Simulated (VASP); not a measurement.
# Sr3Pb (P1) in VASP: further runs, part 2 of 2

VASP 6.6.1.

**4. Single point, LDA**

INCAR reads:

```
PREC     = Accurate       # precision mode
ENCUT    = 500            # plane-wave cutoff, eV
EDIFF    = 1E-6           # SCF threshold, eV
ISMEAR   = -1             # smearing method
SIGMA    = 0.01           # smearing width, eV
LREAL    = F              # projectors in reciprocal space
LASPH    = T              # aspherical terms in the spheres
NELM     = 120            # most SCF steps
ALGO     = Normal         # electronic algorithm
ISIF     = 2              # what is computed and relaxed
LWAVE    = F              # write WAVECAR
LCHARG   = F              # write CHGCAR
NBANDS   = 30             # bands
GGA_COMPAT= F
```

KPOINTS reads:

```
regular mesh
0
Gamma
  2 2 2
```

POSCAR reads:

```
Sr3Pb
1.0
    5.4109010000      0.0000000000      0.0000000000
    0.0000000000      5.4109010000      0.0000000000
    0.0000000000      0.0000000000      5.4109010000
Sr Pb
3 1
Direct
    0.5000156564      0.0004060107      0.5000365067
   -0.0005228488      0.5009966993      0.5010377378
    0.4994265100      0.4990729371     -0.0008335219
    0.0004569951     -0.0002011399     -0.0001017959
```

Potentials or basis: VASP PAW LDA potentials, release 64 (Sr_sv, Pb_d).

The run is started by

```bash
> cat potpaw_LDA.64/Sr_sv/POTCAR potpaw_LDA.64/Pb_d/POTCAR > POTCAR
> mpirun -np 1 vasp_std > vasp.out
```

OUTCAR:

```text
PREC = Accurate
   ENCUT = 500
   EDIFF = 1E-6
   ISMEAR = -1
   LREAL = F
   LASPH = T
   NELM = 120
   ISIF = 2

 ion  position               nearest neighbor table
   1  0.500  0.000  0.500-   3 3.82   2 3.82   4 3.82   3 3.82   4 3.82   2 3.83   2 3.83   4 3.83
                             3 3.83   4 3.83   2 3.83   3 3.83
   2  0.999  0.501  0.501-   4 3.82   3 3.82   3 3.82   1 3.82   4 3.83   1 3.83   1 3.83   4 3.83
                             1 3.83   3 3.83   3 3.83   4 3.84
   3  0.499  0.499  0.999-   1 3.82   2 3.82   2 3.82   4 3.82   1 3.82   4 3.82   4 3.83   1 3.83
                             4 3.83   2 3.83   2 3.83   1 3.83
[... 449 lines left out ...]
  -------------------------------------------------------------------------------------
  Total       -1.7638579     -1.7666032     -1.7670073     -0.0000329      0.0003684      0.0000657
  in kB      -17.8387904    -17.8665556    -17.8706427     -0.0003327      0.0037253      0.0006646
  external PRESSURE =     -17.8586629 kB  Pullay stress =       0.0000000 kB

 VOLUME and BASIS-vectors are now :
 -----------------------------------------------------------------------------
  energy-cutoff  :      500.00
  volume of cell :      158.42
      direct lattice vectors                 reciprocal lattice vectors
     5.410901000  0.000000000  0.000000000     0.184812104  0.000000000  0.000000000
     0.000000000  5.410901000  0.000000000     0.000000000  0.184812104  0.000000000
     0.000000000  0.000000000  5.410901000     0.000000000  0.000000000  0.184812104

 POSITION                                       TOTAL-FORCE (eV/Angst)
 -----------------------------------------------------------------------------------
      2.70554      0.00220      2.70565        -0.011293     -0.008447     -0.005779
      5.40807      2.71084      2.71107         0.006229      0.003608     -0.008680
      2.70235      2.70043      5.40639        -0.009596      0.009179      0.029183
      0.00247      5.40981      5.41035         0.014660     -0.004340     -0.014724
 -----------------------------------------------------------------------------------
    total drift:                               -0.000107      0.000044      0.000033

  FREE ENERGIE OF THE ION-ELECTRON SYSTEM (eV)
  ---------------------------------------------------
  free  energy   TOTEN  =       -10.9897808237 eV

  energy  without entropy=      -10.9850037726  energy(sigma->0) =      -10.98739230
```

It took 35 s on 1 thread of Intel Xeon 8481C, shared host; peak memory 0.21 GiB.

What came out:

| Quantity | Value |
| --- | --- |
| Free energy | -10.9898 eV |
| Pressure | -1.8 GPa |
| Largest force | 0.032 eV/Å |
| Band gap on the k mesh | zero (bands 22 and 23 overlap by 0.55 eV) |

Forces on the atoms (eV/Å):
```
Sr  -0.011 -0.008 -0.006
Sr   0.006  0.004 -0.009
Sr  -0.010  0.009  0.029
Pb   0.015 -0.004 -0.015
```

Levels at points of the mesh, in eV from the Fermi level:
```tsv
k point	band 19	band 20	band 21	band 22	band 23	band 24	band 25	band 26
(0.00, 0.00, 0.00)	-2.14	0.01	0.01	0.01	0.10	0.10	0.81	0.81
(0.50, 0.00, 0.00)	-2.90	-0.60	-0.60	-0.39	0.74	1.21	1.24	1.85
(0.00, 0.50, 0.00)	-2.90	-0.60	-0.60	-0.39	0.74	1.21	1.24	1.85
(0.00, 0.00, 0.50)	-2.90	-0.60	-0.60	-0.39	0.74	1.21	1.24	1.85
(0.50, 0.50, 0.00)	-2.05	-2.05	-0.78	-0.52	1.26	1.29	1.29	2.13
(0.00, 0.50, 0.50)	-2.05	-2.05	-0.78	-0.52	1.26	1.29	1.29	2.13
(0.50, 0.00, 0.50)	-2.05	-2.05	-0.78	-0.52	1.26	1.29	1.29	2.13
(0.50, 0.50, 0.50)	-0.95	-0.95	-0.95	-0.55	-0.55	-0.55	1.11	2.59
```

Caveat: the k points lie up to 0.58 Å⁻¹ apart, too coarse for converged energies and pressures of a metal; spin-orbit coupling is left out, which moves the levels of the heavy elements.

**5. Single point, LDA**

INCAR reads:

```
SYSTEM = Sr3Pb
PREC     = Accurate       ! precision mode
ENCUT    = 500            ! plane-wave cutoff, eV
EDIFF    = 1E-6           ! SCF threshold, eV
ISMEAR   = -1             ! smearing method
SIGMA    = 0.01           ! smearing width, eV
LREAL    = .False.        ! projectors in reciprocal space
LASPH    = .True.         ! aspherical terms in the spheres
NELM     = 120            ! most SCF steps
ALGO     = Normal         ! electronic algorithm
ISIF     = 2              ! what is computed and relaxed
LWAVE    = .False.        ! write WAVECAR
LCHARG   = .True.         ! write CHGCAR
LELF     = .True.         ! ELF
LVHAR    = .True.       
NBANDS   = 30             ! bands
GGA_COMPAT= .False.
```

KPOINTS reads:

```
Automatic mesh
0
Gamma
  2 2 2
  0 0 0
```

POSCAR reads:

```
Sr3Pb
1.0
    5.4109010000      0.0000000000      0.0000000000
    0.0000000000      5.4109010000      0.0000000000
    0.0000000000      0.0000000000      5.4109010000
Sr Pb
3 1
Direct
    0.5000437255      0.0012152546      0.5001074535
   -0.0015663759      0.5029909046      0.5031100217
    0.4982769483      0.4972217698     -0.0024912154
    0.0013725246     -0.0006038353     -0.0003071120
```

Potentials or basis: VASP PAW LDA potentials, release 64 (Sr_sv, Pb_d).

The run is started by

```bash
> cat potpaw_LDA.64/Sr_sv/POTCAR potpaw_LDA.64/Pb_d/POTCAR > POTCAR
> mpirun -np 1 vasp_std > vasp.out
```

OUTCAR:

```text
SYSTEM = Sr3Pb
   PREC = Accurate
   ENCUT = 500
   EDIFF = 1E-6
   ISMEAR = -1
   LREAL = .False.
   LASPH = .True.
   NELM = 120
   ISIF = 2

 ion  position               nearest neighbor table
   1  0.500  0.001  0.500-   3 3.80   2 3.81   4 3.82   3 3.82   4 3.82   2 3.83   2 3.83   4 3.83
                             3 3.83   4 3.83   2 3.84   3 3.85
   2  0.998  0.503  0.503-   4 3.80   3 3.80   3 3.81   1 3.81   1 3.83   4 3.83   1 3.83   4 3.83
                             1 3.84   3 3.85   3 3.85   4 3.85
   3  0.498  0.497  0.998-   1 3.80   2 3.80   2 3.81   4 3.81   1 3.82   4 3.82   4 3.83   1 3.83
                             4 3.85   2 3.85   2 3.85   1 3.85
   4  0.001  0.999  1.000-   2 3.80   3 3.81   1 3.82   1 3.82   3 3.82   2 3.83   2 3.83   1 3.83
                             3 3.83   1 3.83   3 3.85   2 3.85

  LATTYP: Found a simple cubic cell.
 ALAT       =     5.4109010000

  Lattice vectors:

 A1 = (   5.4109010000,   0.0000000000,   0.0000000000)
 A2 = (   0.0000000000,   5.4109010000,   0.0000000000)
 A3 = (   0.0000000000,   0.0000000000,   5.4109010000)

Analysis of symmetry for initial positions (statically):
=====================================================================
 Subroutine PRICEL returns:
 Original cell was already a primitive cell.

 Routine SETGRP: Setting up the symmetry group for a
 simple cubic supercell.

 Subroutine GETGRP returns: Found  1 space group operations
 (whereof  1 operations were pure point group operations)
 out of a pool of 48 trial point group operations.

The static configuration has the point symmetry C_1 .

Analysis of symmetry for dynamics (positions and initial velocities):
=====================================================================
 Subroutine PRICEL returns:
 Original cell was already a primitive cell.

 Routine SETGRP: Setting up the symmetry group for a
 simple cubic supercell.

 Subroutine GETGRP returns: Found  1 space group operations
 (whereof  1 operations were pure point group operations)
 out of a pool of 48 trial point group operations.

The dynamic configuration has the point symmetry C_1 .

 Subroutine INISYM returns: Found  1 space group operations
 (whereof  1 operations are pure point group operations),
 and found     1 'primitive' translations

----------------------------------------------------------------------------------------

                                     Primitive cell

  volume of cell :     158.4195

  direct lattice vectors                    reciprocal lattice vectors
     5.410901000  0.000000000  0.000000000     0.184812104  0.000000000  0.000000000
     0.000000000  5.410901000  0.000000000     0.000000000  0.184812104  0.000000000
     0.000000000  0.000000000  5.410901000     0.000000000  0.000000000  0.184812104

  length of vectors
     5.410901000  5.410901000  5.410901000     0.184812104  0.184812104  0.184812104

  position of ions in fractional coordinates (direct lattice)
     0.500043725  0.001215255  0.500107454
     0.998433624  0.502990905  0.503110022
     0.498276948  0.497221770  0.997508785
     0.001372525  0.999396165  0.999692888

  ion indices of the primitive-cell ions
   primitive index   ion index
[... 25 lines left out ...]

 Subroutine IBZKPT returns following result:
 ===========================================

 Found      8 irreducible k-points:

 Following reciprocal coordinates:
            Coordinates               Weight
  0.000000  0.000000  0.000000      1.000000
  0.500000  0.000000  0.000000      1.000000
  0.000000  0.500000  0.000000      1.000000
  0.000000  0.000000  0.500000      1.000000
  0.500000  0.500000  0.000000      1.000000
  0.000000  0.500000  0.500000      1.000000
  0.500000  0.000000  0.500000      1.000000
  0.500000  0.500000  0.500000      1.000000
   k-points           NKPTS =      8   k-points in BZ     NKDIM =      8   number of bands    NBANDS=     30
   number of dos      NEDOS =    301   number of ions     NIONS =      4
   total plane-waves  NPLWV =  64000
   dimension x,y,z NGX =    40 NGY =   40 NGZ =   40
   dimension x,y,z NGXF=    80 NGYF=   80 NGZF=   80
   ions per type =               3   1
   NGX,Y,Z   is equivalent  to a cutoff of  12.29, 12.29, 12.29 a.u.
   NGXF,Y,Z  is equivalent  to a cutoff of  24.58, 24.58, 24.58 a.u.
 SYSTEM =  Sr3Pb
   PREC   = accura    normal or accurate (medium, high low for compatibility)
   ISTART =      0    job   : 0-new  1-cont  2-samecut
   ICHARG =      2    charge: 1-file 2-atom 10-const
   ISPIN  =      1    spin polarized calculation?
   LNONCOLLINEAR =      F non collinear calculations
   LSORBIT =      F    spin-orbit coupling
   LASPH  =      T    aspherical Exc in radial PAW
   ENCUT  =  500.0 eV  36.75 Ry    6.06 a.u.   9.87  9.87  9.87*2*pi/ulx,y,z
   NELM   =    120;   NELMIN=  2; NELMDL= -5     # of ELM steps
   EDIFF  = 0.1E-05   stopping-criterion for ELM
   LREAL  =      F    real-space projection
   EDIFFG = 0.1E-04   stopping-criterion for IOM
   NSW    =      0    number of steps for IOM
   IBRION =     -1    ionic relax: 0-MD 1-quasi-New 2-CG
   NFREE  =      0    steps in history (QN), initial steepest desc. (CG)
   ISIF   =      2    stress and relaxation
   ISYM   =      2    0-nonsym 1-usesym 2-fastsym
   POTIM  = 0.5000    time-step for ionic-motion
   TEBEG  =    0.0;   TEEND  =   0.0 temperature during run
   PSTRESS=    0.0 pullay stress
   NELECT =      44.0000    total number of electrons
   NUPDOWN=      -1.0000    fix difference up-down
   EMIN   =  10.00;   EMAX   =-10.00  energy-range for DOS
   EFERMI =   0.00;   METHOD = LEGACY
   ISMEAR =    -1;   SIGMA  =   0.01  broadening in eV -4-tet -1-fermi 0-gaus
   EFERMI_NEDOS =   21; number of points for ismear=-14 and -15
   IALGO  =     38    algorithm
   IMIX   =      4    mixing-type and parameters
     AMIX     =   0.40;   BMIX     =  1.00
     AMIX_MAG =   1.60;   BMIX_MAG =  1.00
  volume/ion in A,a.u.               =      39.60       267.27
  Fermi-wavevector in a.u.,A,eV,Ry     =   1.068127  2.018467 15.522816  1.140895
  Thomas-Fermi vector in A             =   2.203765
   LORBIT       =      0    0 simple, 1 ext, 2 COOP (PROOUT), +10 PAW based schemes
   GGA     = CA    functional components
   LHFCALC =     F    Hartree Fock is set to
   AEXX    =    0.0000 exact exchange contribution
   IVDW    =     0    specifies the selected vdW correction
   LEPSILON=     F    determine dielectric tensor
   LRPA    =     F    only Hartree local field effects (RPA)
 non-spin polarized calculation
  energy-cutoff  :      500.00
  volume of cell :      158.42
 maximum number of plane-waves:      4068
 NGX is ok and might be reduce to    40
   NGX = 19   NGY = 19   NGZ = 19

 number of electron      44.0000005 magnetization

 Free energy of the ion-electron system (eV)
  ---------------------------------------------------
  ext. energy  EPLUGINS =         0.00000000
  ---------------------------------------------------
  free energy    TOTEN  =       -10.98909520 eV

  energy without entropy =      -10.98432655  energy(sigma->0) =      -10.98671088

 E-fermi :   2.9102     XC(G=0):  -8.7630

 val. band max:        2.5221589144   @ k =   0.0000   0.5000   0.0000
 cond. band min:       2.9162975271   @ k =   0.0000   0.0000   0.0000
 fundamental gap:      0.3941386127
 Fermi energy:         2.9102029224

 k-point     1 :       0.0000    0.0000    0.0000
  band No.  band energies     occupation
      1     -32.9729      2.00000
      2     -32.9112      2.00000
      3     -32.9111      2.00000
      4     -15.2652      2.00000
      5     -15.2651      2.00000
      6     -15.2649      2.00000
[... 253 lines left out ...]
     29       5.5452      0.00000
     30       6.3595      0.00000

------------------------ aborting loop because EDIFF is reached ----------------------------------------

  FORCE on cell =-STRESS in cart. coord.  units (eV):
  Direction    XX          YY          ZZ          XY          YZ          ZX
  --------------------------------------------------------------------------------------
  -------------------------------------------------------------------------------------
  Total       -1.7547284     -1.7777520     -1.7814925     -0.0001965      0.0026781     -0.0000786
  in kB      -17.7464593    -17.9793087    -18.0171385     -0.0019873      0.0270852     -0.0007949
  external PRESSURE =     -17.9143022 kB  Pullay stress =       0.0000000 kB

 VOLUME and BASIS-vectors are now :
 -----------------------------------------------------------------------------
  energy-cutoff  :      500.00
  volume of cell :      158.42
      direct lattice vectors                 reciprocal lattice vectors
     5.410901000  0.000000000  0.000000000     0.184812104  0.000000000  0.000000000
     0.000000000  5.410901000  0.000000000     0.000000000  0.184812104  0.000000000
     0.000000000  0.000000000  5.410901000     0.000000000  0.000000000  0.184812104

 POSITION                                       TOTAL-FORCE (eV/Angst)
 -----------------------------------------------------------------------------------
      2.70569      0.00658      2.70603        -0.032173     -0.025403     -0.018116
      5.40243      2.72163      2.72228         0.019260      0.009274     -0.027694
      2.69613      2.69042      5.39742        -0.026546      0.027233      0.086861
      0.00743      5.40763      5.40924         0.039459     -0.011103     -0.041051
 -----------------------------------------------------------------------------------
    total drift:                               -0.000622      0.000305      0.000321

  FREE ENERGIE OF THE ION-ELECTRON SYSTEM (eV)
  ---------------------------------------------------
  free  energy   TOTEN  =       -10.9890952014 eV

  energy  without entropy=      -10.9843265506  energy(sigma->0) =      -10.98671088
```

Run time: 32 s. Hardware: 1 thread of Intel Xeon 8481C, shared host; peak memory 0.21 GiB.

Results:

- Free energy: -10.9891 eV
- Pressure: -1.8 GPa
- Largest force: 0.095 eV/Å
- Band gap on the k mesh: zero (bands 22 and 23 overlap by 0.55 eV)

Forces in eV/Å, atoms in the order of the input:
```
Sr  -0.032 -0.025 -0.018
Sr   0.019  0.009 -0.028
Sr  -0.027  0.027  0.087
Pb   0.039 -0.011 -0.041
```

Caveat: the k points lie up to 0.58 Å⁻¹ apart, too coarse for converged energies and pressures of a metal; spin-orbit coupling is left out, which moves the levels of the heavy elements.

**6. The runs side by side**

| cell | gap on the mesh (eV) | pressure (GPa) | largest force (eV/Å) |
| --- | --- | --- | --- |
| as given, atomic positions A | none | -1.8 | 0.27 |
| as given, atomic positions B | none | -1.8 | 0.16 |
| as given, atomic positions C | none | -1.8 | 0.03 |
| as given, atomic positions D | none | -1.8 | 0.09 |

Alike in all rows: task single point; level LDA; potentials or basis VASP PAW LDA potentials, release 64 (Sr_sv, Pb_d); no spin polarisation; k mesh 2 × 2 × 2; cutoff (eV) 500; smearing fermi-dirac 0.01 eV.

Caveats: all runs use coarse meshes; spin-orbit coupling is left out, which moves the levels of the heavy elements.

Total energies depend on the potentials used, so only differences within one code and one set of settings carry meaning.

The gap in the log of VASP goes by the Fermi energy; the results here count the filled bands.